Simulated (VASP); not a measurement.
Here is a VASP 6.6.1 calculation.

INCAR

```
  ALGO = Normal
  EDIFF = 1E-6
  ENCUT = 520
  GGA = PS
  ISIF = 2
  ISMEAR = 0
  ISPIN = 2
  LASPH = T
  LCHARG = F
  LORBIT = 11
  LREAL = Auto
  LWAVE = F
  MAGMOM = 0 0 0 0 0 0 0 0 0 0.05 0 0 0 0 0 0.05 0 0.05 0 0 0 0 0 0 0 0 0 0 0 0 0 0 0
  NBANDS = 90
  NCORE = 4
  NELM = 150
  PREC = Accurate
  SIGMA = 0.05
```

File KPOINTS:

```
k-points
0
Gamma
  2 2 1
```

File POSCAR:

```
HC32
1.0
    9.8640000000      0.0000000000      0.0000000000
   -4.9320000000      8.5424750000      0.0000000000
    0.0000000000      0.0000000000     12.0000000000
C H
32 1
Direct
   -0.0038050475      0.0031547063      0.0783928333
    0.1628595223      0.0864876982      0.0783978333
   -0.0038032425      0.2531564915      0.0783773333
    0.1628614830      0.3364887811      0.0784145000
   -0.0038080052      0.5031540625      0.0784069167
    0.1628607952      0.5864874056      0.0784473333
   -0.0038088602      0.7531539747      0.0784200833
    0.1628596446      0.8364889567      0.0784272500
    0.2461938144      0.0031558770      0.0784060833
    0.4128587594      0.0864914442      0.0783930000
    0.2461944174      0.2531548527      0.0784095833
    0.4128608476      0.3364891322      0.0784200833
    0.2461960782      0.5031567549      0.0784541667
    0.4128617119      0.5864882250      0.0784883333
    0.2461864523      0.7531521017      0.0784661667
    0.4128575941      0.8364901273      0.0784775833
    0.4961895921      0.0031571646      0.0783991667
    0.6628627051      0.0865011604      0.0783358333
    0.4961935677      0.2531557892      0.0783893333
    0.6628617297      0.3364917076      0.0783785000
    0.4961940349      0.5031565208      0.0784537500
    0.6628625282      0.5864920881      0.0784419167
    0.4961950645      0.7531595937      0.0785021667
    0.6628632525      0.8364921173      0.0784438333
    0.7462060333      0.0031634860      0.0783499167
    0.9128665457      0.0864903907      0.0783545833
    0.7461963814      0.2531622276      0.0783440000
    0.9128616857      0.3364887811      0.0783729167
    0.7461917889      0.5031562867      0.0784068333
    0.9128601441      0.5864875226      0.0784085833
    0.7461933127      0.7531569012      0.0784405000
    0.9128588210      0.8364864984      0.0784154167
    0.6295553475     -0.0203568638      0.3299293333
```

Potentials or basis: VASP PAW PBE potentials, release 64 (C, H).

Command:

```console
$ cat potpaw_PBE.64/C/POTCAR potpaw_PBE.64/H/POTCAR > POTCAR
$ mpirun -np 4 vasp_std > vasp.out
```

Predict the largest force.

0.011 eV/Å.

Predict the site moments.

C -0.00, +0.00 (each value once); H +0.37 μB.

What does it give for the net moment?

1.00 μB per cell.

Forces in eV/Å, atoms in the order of the input:
```
C   -0.007  0.006  0.003
C    0.007 -0.006 -0.003
C   -0.007  0.006  0.002
C    0.007 -0.006 -0.003
C   -0.006  0.006  0.003
C    0.006 -0.006 -0.003
C   -0.006  0.006  0.003
C    0.007 -0.007 -0.003
C   -0.007  0.006  0.004
C    0.007 -0.006 -0.003
C   -0.007  0.006  0.003
C    0.007 -0.007 -0.004
C   -0.006  0.006  0.004
C    0.007 -0.006 -0.003
C   -0.006  0.007  0.004
C    0.007 -0.006 -0.002
C   -0.008  0.007  0.002
C    0.008 -0.006 -0.004
C   -0.007  0.007  0.003
C    0.007 -0.007 -0.003
C   -0.007  0.007  0.004
C    0.006 -0.007 -0.003
C   -0.007  0.005  0.005
C    0.007 -0.006 -0.004
C   -0.008  0.006  0.003
C    0.007 -0.005 -0.003
C   -0.008  0.007  0.002
C    0.007 -0.006 -0.003
C   -0.006  0.007  0.003
C    0.006 -0.006 -0.003
C   -0.006  0.006  0.004
C    0.007 -0.005 -0.003
H   -0.004 -0.002 -0.002
```

Caveat: there is no dipole correction, which matters where the two faces differ; the PAW data sets were made with another functional, which shifts forces and pressure a little.

Run time: the PBEsol single point behind this (33 atoms in its input) took 11 min of wall time on 4 MPI ranks of virtual AMD Turin. The host was shared, so the time is rough.
